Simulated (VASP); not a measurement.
**TaAs: relaxation of shape and atoms at fixed volume with PBEsol**

Crystal: TaAs.

```xyz
4
Lattice="-1.7033 1.7033 5.7519 1.7033 -1.7033 5.7519 1.7033 1.7033 -5.7519" Properties=species:S:1:pos:R:3 pbc="T T T"
Ta    1.7033    0.0000    5.7555
Ta    0.0000    0.0000    8.6314
As    1.7033    0.0000    0.9466
As    0.0000    0.0000    3.8226
```

```yaml
Program: VASP 6.6.1
Task: relaxation of shape and atoms at fixed volume
Functional: PBEsol
Potentials_or_basis: VASP PAW PBE potentials, release 64 (Ta_pv, As)
Cutoff: 600 eV
k_mesh: 18 × 18 × 18
Occupations: fermi-dirac, width 0.15 eV
Spin: no spin polarisation
Dipole_correction: no
Further_INCAR_settings: ALGO = Fast; EDIFF = 1e-07; IBRION = 2; EDIFFG = -0.001; NSW = 80; ISIF = 4
```

- Energy gained by relaxing: 0.1 meV/atom
- Ionic steps: 7
- Pressure after relaxing: 4.7 GPa
- Band gap on the k mesh: zero (bands 16 and 17 overlap by 0.04 eV)

Step by step:
```csv
step,energy change (eV),largest force (eV/Å),pressure (GPa),volume (Å³)
1,0.0000,0.0165,4.82,66.75
2,-0.0005,0.0260,4.74,66.75
3,-0.0005,0.0290,4.71,66.75
4,-0.0006,0.0115,4.70,66.75
5,-0.0006,0.0010,4.70,66.75
6,-0.0006,0.0003,4.70,66.75
7,-0.0006,0.0002,4.70,66.75
```

Final structure:
```
Ta As
1.0
    -1.70610    1.70610    5.73287
     1.70610   -1.70610    5.73287
     1.70610    1.70610   -5.73287
Ta As
2 2
Cartesian
  0.0000 1.7061 0.0058
  0.0000 0.0000 8.6051
  1.7061 0.0000 0.9412
  0.0000 0.0000 3.8077
```

Levels at points of the mesh, in eV from the Fermi level:
| k point | band 14 | band 15 | band 16 | band 17 | band 18 | band 19 |
| --- | --- | --- | --- | --- | --- | --- |
| (0.00, 0.00, 0.00) | -1.94 | -1.62 | -1.62 | 0.94 | 1.69 | 2.56 |
| (0.50, 0.00, 0.00) | -2.27 | -1.57 | -0.14 | 0.16 | 1.51 | 2.45 |
| (0.50, 0.50, 0.00) | -3.17 | -1.12 | -1.12 | 2.96 | 2.96 | 3.29 |
| (0.50, 0.50, 0.50) | -2.92 | -0.88 | -0.88 | 1.29 | 1.29 | 2.52 |

Wall time 2.7 h on 1 thread of Oxide Virtual Turin-like Processor, with other jobs on the host, peak memory 0.93 GiB.

Caveat: the PAW data sets were made with another functional, which shifts forces and pressure a little; spin-orbit coupling is left out, which moves the levels of the heavy elements.
